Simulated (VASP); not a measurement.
Input of a VASP 6.6.1 run:

Contents of INCAR:

```
SYSTEM = MoS2
PREC = Accurate
ENCUT = 400
EDIFF = 1E-6
ISMEAR = 0
SIGMA = 0.1
LREAL = .FALSE.
LASPH = .TRUE.
NELM = 120
ALGO = Normal
ISIF = 2
LWAVE = .FALSE.
LCHARG = .FALSE.
LDIPOL = .TRUE.
IDIPOL = 3
DIPOL = 0.5 0.5 0.500
GGA = PE
IVDW = 12
NBANDS = 20
GGA_COMPAT = .FALSE.
NELMDL = -8
```

Contents of KPOINTS:

```
Automatic mesh
0
G
  6 6 1
  0 0 0
```

The input POSCAR:

```
MoS2
1.0
    3.1529487590      0.0000000000      0.0000000000
   -1.5764743795      2.7305337221      0.0000000000
    0.0000000000      0.0000000000     32.2544647889
S Mo
2 1
Direct
    0.3333333333      0.6666666667      0.4515224882
    0.3333333333      0.6666666667      0.5484775118
    0.6666666667      0.3333333333      0.5000237452
```

Potentials or basis: VASP PAW PBE potentials, release 64 (S, Mo_sv).

Command:

```console
$ cat potpaw_PBE.64/S/POTCAR potpaw_PBE.64/Mo_sv/POTCAR > POTCAR
$ mpirun -np 1 vasp_std > vasp.out
```

(1) Estimate the band gap on the k mesh.

(2) What does it give for the dispersion energy per atom?

(3) What does it give for the largest force?

## Answers

(1) 1.78 eV.

(2) -0.320 eV.

(3) 0.086 eV/Å.

Caveat: the cell differs from its parent crystal (a layer taken out of the bulk).

Run time: the PBE+D3(BJ) single point behind this (3 atoms in its input) took 59 s of wall time on one MPI rank of Intel Xeon 8481C. The host was shared, so the time is rough.
